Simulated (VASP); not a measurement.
# YN (Fm-3m) in VASP: single point with r2SCAN

Aim: the single point of YN with r2SCAN.

Program: VASP 6.6.1. These are calculated values, not measurements. Logs are shortened: lines on timing, memory, paths and dates and some standing lists are left out, and cuts for length are marked.

## Step 1: The cell of the first run

Symmetry: Fm-3m, No. 225, cubic system. The conventional cell has a = 4.896 Å, b = 4.896 Å, c = 4.896 Å, α = 90.00°, β = 90.00°, γ = 90.00°. Within 3.2 Å of Y (site symmetry m-3m) lie 6 N at 2.45 Å. Within 3.2 Å of N (site symmetry m-3m) lie 6 Y at 2.45 Å.

## Step 2: Single point, r2SCAN

POSCAR

```
YN
1.0
   -4.8956740872      4.8956740872     -4.8956740872
    4.8956740872      4.8956740872      4.8956740872
    4.8956740872     -4.8956740872     -4.8956740872
Y N
16 16
Direct
    0.2500000000      0.7500000000      0.0000000000
    0.0000000000      0.0000000000      0.0000000000
    0.5000000000      0.7500000000      0.7500000000
    0.7500000000      0.2500000000      0.0000000000
    0.2500000000      0.0000000000      0.7500000000
    0.5000000000      0.5000000000      0.0000000000
    0.0000000000      0.2500000000      0.7500000000
    0.7500000000      0.7500000000      0.5000000000
    0.5000000000      0.0000000000      0.5000000000
    0.7500000000      0.5000000000      0.7500000000
    0.0000000000      0.7500000000      0.2500000000
    0.2500000000      0.2500000000      0.5000000000
    0.0000000000      0.5000000000      0.5000000000
    0.7500000000      0.0000000000      0.2500000000
    0.5000000000      0.2500000000      0.2500000000
    0.2500000000      0.5000000000      0.2500000000
    0.2500000000      0.5000000000      0.7500000000
    0.0000000000      0.7500000000      0.7500000000
    0.5000000000      0.5000000000      0.5000000000
    0.7500000000      0.0000000000      0.7500000000
    0.2500000000      0.7500000000      0.5000000000
    0.5000000000      0.2500000000      0.7500000000
    0.0000000000      0.0000000000      0.5000000000
    0.7500000000      0.5000000000      0.2500000000
    0.5000000000      0.7500000000      0.2500000000
    0.7500000000      0.2500000000      0.5000000000
    0.0000000000      0.5000000000      0.0000000000
    0.2500000000      0.0000000000      0.2500000000
    0.0000000000      0.2500000000      0.2500000000
    0.7500000000      0.7500000000      0.0000000000
    0.5000000000      0.0000000000      0.0000000000
    0.2500000000      0.2500000000      0.0000000000
```

INCAR.step1

```
SYSTEM = YN
PREC = Accurate
ENCUT = 660
ISMEAR = 0
SIGMA = 0.02
LREAL = Auto
LASPH = .TRUE.
NELM = 120
NBANDS = 150
ISYM = 0
GGA = PE
ALGO = Normal
EDIFF = 1E-5
LWAVE = .TRUE.
LCHARG = .FALSE.
GGA_COMPAT = .FALSE.
```

INCAR.step2

```
SYSTEM = YN
PREC = Accurate
ENCUT = 660
EDIFF = 1E-6
ISMEAR = 0
SIGMA = 0.02
LREAL = Auto
LASPH = .TRUE.
NELM = 120
ALGO = Normal
ISIF = 2
LWAVE = .FALSE.
LCHARG = .FALSE.
METAGGA = R2SCAN
LMIXTAU = .TRUE.
NBANDS = 150
ISYM = 0
ISTART = 1
GGA_COMPAT = .FALSE.
```

KPOINTS

```
Automatic mesh
0
Gamma
  2 2 2
  0.5 0.5 0.5
```

Potentials or basis: VASP PAW PBE potentials, release 64 (Y_sv, N).

Run with:

```console
cat potpaw_PBE.64/Y_sv/POTCAR potpaw_PBE.64/N/POTCAR > POTCAR
cp INCAR.step1 INCAR
mpirun -np 1 vasp_std > vasp.out
cp INCAR.step2 INCAR
mpirun -np 1 vasp_std > vasp.out
```

OUTCAR:

```text
SYSTEM = YN
   PREC = Accurate
   ENCUT = 660
   EDIFF = 1E-6
   ISMEAR = 0
   LREAL = Auto
   LASPH = .TRUE.
   NELM = 120
   ISIF = 2
   METAGGA = R2SCAN
   ISYM = 0
   ISTART = 1

 ion  position               nearest neighbor table
   1  0.250  0.750  0.000-  17 2.45  18 2.45  25 2.45  27 2.45  28 2.45  31 2.45  14 3.46  15 3.46
                            16 3.46   2 3.46   3 3.46   5 3.46   6 3.46   9 3.46  11 3.46  13 3.46
   2  0.000  0.000  0.000-  18 2.45  20 2.45  28 2.45  29 2.45  30 2.45  32 2.45  14 3.46  15 3.46
                            16 3.46   1 3.46   4 3.46   5 3.46   7 3.46  11 3.46  12 3.46   8 3.46
   3  0.500  0.750  0.750-  17 2.45  19 2.45  20 2.45  21 2.45  30 2.45  31 2.45   9 3.46  10 3.46
                            14 3.46   1 3.46   2 3.46   4 3.46   5 3.46   6 3.46   8 3.46  16 3.46
   4  0.750  0.250  0.000-  20 2.45  22 2.45  24 2.45  27 2.45  29 2.45  31 2.45  14 3.46  15 3.46
                            16 3.46   2 3.46   6 3.46   7 3.46  10 3.46  11 3.46  13 3.46   9 3.46
   5  0.250  0.000  0.750-  18 2.45  21 2.45  22 2.45  23 2.45  31 2.45  32 2.45   9 3.46  12 3.46
                            15 3.46   1 3.46   2 3.46   3 3.46   4 3.46   6 3.46   7 3.46  11 3.46
   6  0.500  0.500  0.000-  17 2.45  22 2.45  24 2.45  25 2.45  30 2.45  32 2.45  14 3.46  15 3.46
                            16 3.46   1 3.46   3 3.46   4 3.46   8 3.46  10 3.46  11 3.46  12 3.46
   7  0.000  0.250  0.750-  17 2.45  20 2.45  23 2.45  26 2.45  27 2.45  32 2.45  12 3.46  13 3.46
                            16 3.46   1 3.46   2 3.46   4 3.46   5 3.46   6 3.46  10 3.46  14 3.46
   8  0.750  0.750  0.500-  18 2.45  19 2.45  20 2.45  23 2.45  24 2.45  25 2.45  11 3.46  13 3.46
                            14 3.46   2 3.46   3 3.46   5 3.46   7 3.46   9 3.46  10 3.46   6 3.46
   9  0.500  0.000  0.500-  20 2.45  21 2.45  22 2.45  25 2.45  26 2.45  28 2.45  12 3.46  14 3.46
[... 17 lines left out ...]
  19  0.500  0.500  0.500-   3 2.45   8 2.45  10 2.45  12 2.45  15 2.45  16 2.45
  20  0.750  0.000  0.750-   2 2.45   3 2.45   4 2.45   7 2.45   8 2.45   9 2.45
  21  0.250  0.750  0.500-   3 2.45   5 2.45   9 2.45  11 2.45  13 2.45  16 2.45
  22  0.500  0.250  0.750-   4 2.45   5 2.45   6 2.45   9 2.45  10 2.45  12 2.45
[... 8 lines left out ...]
  31  0.500  0.000  0.000-   1 2.45   3 2.45   4 2.45   5 2.45  14 2.45  15 2.45
  32  0.250  0.250  0.000-   2 2.45   5 2.45   6 2.45   7 2.45  15 2.45  16 2.45

IMPORTANT INFORMATION: All symmetrisations will be switched off!
NOSYMM: (Re-)initialisation of all symmetry stuff for point group C_1.

----------------------------------------------------------------------------------------

                                     Primitive cell

  volume of cell :     469.3507

  direct lattice vectors                    reciprocal lattice vectors
    -4.895674087  4.895674087 -4.895674087     0.000000000  0.102130982 -0.102130982
     4.895674087  4.895674087  4.895674087     0.102130982  0.102130982  0.000000000
     4.895674087 -4.895674087 -4.895674087     0.102130982  0.000000000 -0.102130982

  length of vectors
     8.479556256  8.479556256  8.479556256     0.144435019  0.144435019  0.144435019

  position of ions in fractional coordinates (direct lattice)
     0.250000000  0.750000000  0.000000000
     0.000000000  0.000000000  0.000000000
     0.500000000  0.750000000  0.750000000
     0.750000000  0.250000000  0.000000000
     0.250000000  0.000000000  0.750000000
     0.500000000  0.500000000  0.000000000
[... 24 lines left out ...]
     0.500000000  0.000000000  0.000000000
     0.250000000  0.250000000  0.000000000

  ion indices of the primitive-cell ions
   primitive index   ion index
                 1           1
                 2           2
                 3           3
                 4           4
                 5           5
                 6           6
[... 24 lines left out ...]
                31          31
                32          32

----------------------------------------------------------------------------------------

 KPOINTS: Automatic mesh

Automatic generation of k-mesh.
 Grid dimensions read from file:
 generate k-points for:    2    2    2

 Generating k-lattice:

  Cartesian coordinates                     Fractional coordinates (reciprocal lattice)
     0.000000000  0.051065491 -0.051065491     0.500000000  0.000000000  0.000000000
     0.051065491  0.051065491  0.000000000     0.000000000  0.500000000  0.000000000
     0.051065491  0.000000000 -0.051065491     0.000000000  0.000000000  0.500000000

  Length of vectors
     0.072217510  0.072217510  0.072217510

  Shift w.r.t. Gamma in fractional coordinates (k-lattice)
     0.500000000  0.500000000  0.500000000

 Subroutine IBZKPT returns following result:
 ===========================================

 Found      4 irreducible k-points:

 Following reciprocal coordinates:
            Coordinates               Weight
  0.250000  0.250000  0.250000      2.000000
 -0.250000  0.250000  0.250000      2.000000
  0.250000 -0.250000  0.250000      2.000000
  0.250000  0.250000 -0.250000      2.000000
   k-points           NKPTS =      4   k-points in BZ     NKDIM =      4   number of bands    NBANDS=    150
   number of dos      NEDOS =    301   number of ions     NIONS =     32
   total plane-waves  NPLWV = 373248
   dimension x,y,z NGX =    72 NGY =   72 NGZ =   72
   dimension x,y,z NGXF=   144 NGYF=  144 NGZF=  144
   ions per type =              16  16
   NGX,Y,Z   is equivalent  to a cutoff of  14.12, 14.12, 14.12 a.u.
   NGXF,Y,Z  is equivalent  to a cutoff of  28.23, 28.23, 28.23 a.u.
 SYSTEM =  YN
   PREC   = accura    normal or accurate (medium, high low for compatibility)
   ISTART =      1    job   : 0-new  1-cont  2-samecut
   ICHARG =      0    charge: 1-file 2-atom 10-const
   ISPIN  =      1    spin polarized calculation?
   LNONCOLLINEAR =      F non collinear calculations
   LSORBIT =      F    spin-orbit coupling
   LASPH  =      T    aspherical Exc in radial PAW
   ENCUT  =  660.0 eV  48.51 Ry    6.96 a.u.  17.76 17.76 17.76*2*pi/ulx,y,z
   NELM   =    120;   NELMIN=  2; NELMDL=  0     # of ELM steps
   EDIFF  = 0.1E-05   stopping-criterion for ELM
   LREAL  =      T    real-space projection
   EDIFFG = 0.1E-04   stopping-criterion for IOM
   NSW    =      0    number of steps for IOM
   IBRION =     -1    ionic relax: 0-MD 1-quasi-New 2-CG
   NFREE  =      0    steps in history (QN), initial steepest desc. (CG)
   ISIF   =      2    stress and relaxation
   ISYM   =      0    0-nonsym 1-usesym 2-fastsym
   POTIM  = 0.5000    time-step for ionic-motion
   TEBEG  =    0.0;   TEEND  =   0.0 temperature during run
   PSTRESS=    0.0 pullay stress
   NELECT =     256.0000    total number of electrons
   NUPDOWN=      -1.0000    fix difference up-down
   EMIN   =  10.00;   EMAX   =-10.00  energy-range for DOS
   EFERMI =   0.00;   METHOD = LEGACY
   ISMEAR =     0;   SIGMA  =   0.02  broadening in eV -4-tet -1-fermi 0-gaus
   EFERMI_NEDOS =   21; number of points for ismear=-14 and -15
   IALGO  =     38    algorithm
   IMIX   =      4    mixing-type and parameters
     AMIX     =   0.40;   BMIX     =  1.00
     AMIX_MAG =   1.60;   BMIX_MAG =  1.00
  volume/ion in A,a.u.               =      14.67        98.98
  Fermi-wavevector in a.u.,A,eV,Ry     =   1.337588  2.527675 24.342746  1.789141
  Thomas-Fermi vector in A             =   2.466125
   LORBIT       =      0    0 simple, 1 ext, 2 COOP (PROOUT), +10 PAW based schemes
   METAGGA = R2SCAN    functional components
   LHFCALC =     F    Hartree Fock is set to
   AEXX    =    0.0000 exact exchange contribution
   IVDW    =     0    specifies the selected vdW correction
   LEPSILON=     F    determine dielectric tensor
   LRPA    =     F    only Hartree local field effects (RPA)
 non-spin polarized calculation
 Gauss-broadening in eV      SIGMA  =   0.02
  energy-cutoff  :      660.00
  volume of cell :      469.35
 maximum number of plane-waves:     18041
   NGX = 35   NGY = 35   NGZ = 35

 number of electron     255.9999974 magnetization

 Free energy of the ion-electron system (eV)
  ---------------------------------------------------
  ext. energy  EPLUGINS =         0.00000000
  ---------------------------------------------------
  free energy    TOTEN  =      -535.02198586 eV

  energy without entropy =     -535.02198586  energy(sigma->0) =     -535.02198586

 E-fermi :   3.8863     XC(G=0): -11.8574

 val. band max:        3.7395797802   @ k =   0.2500   0.2500  -0.2500
 cond. band min:       4.8976844077   @ k =   0.2500   0.2500  -0.2500
 fundamental gap:      1.1581046275
 Fermi energy:         3.8863269881

 k-point     1 :       0.2500    0.2500    0.2500
  band No.  band energies     occupation
      1     -38.1346      2.00000
      2     -38.1346      2.00000
      3     -38.1346      2.00000
      4     -38.1346      2.00000
      5     -38.0549      2.00000
      6     -38.0549      2.00000
[... 132 lines left out ...]
    139       7.0658      0.00000
    140       7.0658      0.00000

 k-point     2 :      -0.2500    0.2500    0.2500
  band No.  band energies     occupation
      1     -38.1714      2.00000
      2     -38.1032      2.00000
      3     -38.1032      2.00000
      4     -38.1032      2.00000
      5     -38.1032      2.00000
      6     -38.0741      2.00000
[... 132 lines left out ...]
    139       8.6447      0.00000
    140       8.6447      0.00000

 k-point     3 :       0.2500   -0.2500    0.2500
  band No.  band energies     occupation
      1     -38.1714      2.00000
      2     -38.1032      2.00000
      3     -38.1032      2.00000
      4     -38.1032      2.00000
      5     -38.1032      2.00000
      6     -38.0741      2.00000
[... 132 lines left out ...]
    139       8.6447      0.00000
    140       8.6447      0.00000

 k-point     4 :       0.2500    0.2500   -0.2500
  band No.  band energies     occupation
      1     -38.1714      2.00000
      2     -38.1032      2.00000
      3     -38.1032      2.00000
      4     -38.1032      2.00000
      5     -38.1032      2.00000
      6     -38.0741      2.00000
[... 132 lines left out ...]
    139       8.6447      0.00000
    140       8.6447      0.00000
 [bands above 140 left out]

------------------------ aborting loop because EDIFF is reached ----------------------------------------

  FORCE on cell =-STRESS in cart. coord.  units (eV):
  Direction    XX          YY          ZZ          XY          YZ          ZX
  --------------------------------------------------------------------------------------
  -------------------------------------------------------------------------------------
  Total        0.3342802      0.3342943      0.3389737      0.0000479     -0.0000411     -0.0000316
  in kB        1.1411000      1.1411482      1.1571220      0.0001634     -0.0001402     -0.0001078
  external PRESSURE =       1.1464567 kB  Pullay stress =       0.0000000 kB

 VOLUME and BASIS-vectors are now :
 -----------------------------------------------------------------------------
  energy-cutoff  :      660.00
  volume of cell :      469.35
      direct lattice vectors                 reciprocal lattice vectors
    -4.895674087  4.895674087 -4.895674087     0.000000000  0.102130982 -0.102130982
     4.895674087  4.895674087  4.895674087     0.102130982  0.102130982  0.000000000
     4.895674087 -4.895674087 -4.895674087     0.102130982  0.000000000 -0.102130982

 POSITION                                       TOTAL-FORCE (eV/Angst)
 -----------------------------------------------------------------------------------
      2.44784      4.89567      2.44784         0.000058     -0.000013     -0.000030
      0.00000      0.00000      0.00000        -0.000019      0.000009     -0.000028
      4.89567      2.44784     -2.44784        -0.000016      0.000029     -0.000000
     -2.44784      4.89567     -2.44784         0.000032      0.000018      0.000045
      2.44784     -2.44784     -4.89567         0.000017      0.000029     -0.000007
      0.00000      4.89567      0.00000         0.000001     -0.000014     -0.000069
[... 24 lines left out ...]
     -2.44784      2.44784     -2.44784         0.000011      0.000006     -0.000000
      0.00000      2.44784      0.00000         0.000006      0.000006     -0.000014
 -----------------------------------------------------------------------------------
    total drift:                                0.000003     -0.000002      0.000000

  FREE ENERGIE OF THE ION-ELECTRON SYSTEM (eV)
  ---------------------------------------------------
  free  energy   TOTEN  =      -535.0219858559 eV

  energy  without entropy=     -535.0219858559  energy(sigma->0) =     -535.02198586
```

Run time: 72 min. Hardware: 1 thread of Oxide Virtual Turin-like, shared host; peak memory 1 GiB.

Results:

```yaml
Free_energy: -535.0220 eV
Pressure: 0.1 GPa
Band_gap_on_the_k_mesh: 1.16 eV
```

Caveat: the PAW data sets were made with another functional, which shifts forces and pressure a little; a shifted mesh leaves out Γ, where band edges can lie.
